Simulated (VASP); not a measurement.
Runs of VASP 6.6.1 on Fe3Co. Symmetry: P4/mmm, No. 123, tetragonal system. Conventional cell: a = 4.024 Å, b = 4.024 Å, c = 2.828 Å, α = 90.00°, β = 90.00°, γ = 90.00°. Within 3.2 Å of Fe (site symmetry 4/mmm) lie 10 Fe at 2.46 to 2.83 Å and 4 Co at 2.85 Å. Within 3.2 Å of Fe (site symmetry mmm) lie 10 Fe at 2.46 to 2.85 Å and 4 Co at 2.46 Å. Within 3.2 Å of Co (site symmetry 4/mmm) lie 12 Fe at 2.46 to 2.85 Å and 2 Co at 2.83 Å. 

```tsv
k mesh	smearing	gap on the mesh (eV)	pressure (GPa)	moment (μB)
8 × 8 × 12, shifted	gaussian 0.1 eV	none	-7.7	(a)
8 × 8 × 12	gaussian 0.1 eV	none	-8.0	(b)
10 × 10 × 14	methfessel-paxton 0.1 eV	none	-8.0	9.25
10 × 10 × 14	gaussian 0.01 eV	none	-7.9	9.27
```

Alike in all rows: task single point; level PBEsol; potentials or basis VASP PAW PBE potentials, release 64 (Fe, Co); spin collinear, ferromagnetic start; cell as given; cutoff (eV) 600.

Problem. Fill in the values left out.

Solution. (a) 9.31; (b) 9.23.

Caveats: the cell stands under tension; the PAW data sets were made with another functional, which shifts forces and pressure a little.

A gap of «none» marks levels without a gap at the run's occupations.

Cost: 4 timed runs behind this (PBEsol single point; inputs of 4 atoms) took 80 s to 14 min of wall time each, on one MPI rank of AMD EPYC 9R45 (Zen 5) or virtual AMD Turin. Launch command: `mpirun -np 1 vasp_std > vasp.out`. The hosts were shared with other jobs, which can slow a run.
